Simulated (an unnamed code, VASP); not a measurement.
**Zr12H: VASP beside the unnamed code**

```
CELL_PARAMETERS angstrom
6.46000 0.00000 0.00000
-4.84500 8.39179 0.00000
0.00000 0.00000 5.14539
ATOMIC_POSITIONS crystal
Zr 0.00126 0.99777 0.99643
Zr 0.17442 0.22406 0.49210
Zr 0.00418 0.33785 0.99864
Zr 0.16792 0.55721 0.49888
Zr 0.00105 0.66829 0.00432
Zr 0.16231 0.88622 0.50311
Zr 0.49163 0.99792 0.00944
Zr 0.66483 0.22432 0.50553
Zr 0.50393 0.33575 0.99844
Zr 0.66454 0.55363 0.49751
Zr 0.49782 0.66495 0.00308
Zr 0.66239 0.88419 0.50332
H 0.83321 0.11111 0.75069
```

Alike in both runs: functional PBE; k mesh 3 × 2 × 3; occupations gaussian, width 0.1 eV; no spin polarisation.

The unnamed code relaxed the structure, and its values are those at the end. VASP's run is a single point on that final structure, the one shown.

|  | VASP | unnamed code |
| --- | --- | --- |
| version | VASP 6.6.1 | unnamed code |
| potentials or method | VASP PAW PBE potentials, release 64 (Zr_sv, H) | scalar-relativistic, plane waves, PAW |
| plane-wave cutoff (eV) | 520 | 420 |
| valence electrons in the cell | 145 | 145 |

```csv
,VASP,unnamed code,unnamed code less VASP
rms of the force components (eV/Å),0.006,0.006,-0.0001
```

The k mesh is coarse, so the values compare programs but aren't converged.

Run times:

|  | VASP | unnamed code |
| --- | --- | --- |
| wall time | not given | 38 s |
| run on | 1 core | 4 threads |
| processor | Intel Xeon Platinum 8375C (Ice Lake) | AMD EPYC 7R13 (Zen 3) |
| launch command | `mpirun -np 1 vasp_std > vasp.out` | `dft run input.yaml --threads 4 --pin off --max-ram 10240MiB --backend cpu --events-out ev --progress --plain --runs-dir out` |

Each run was timed once on a host shared with other jobs, which can slow it. The unnamed code's time covers its whole relaxation, of 7 steps. The unnamed code was a development build.
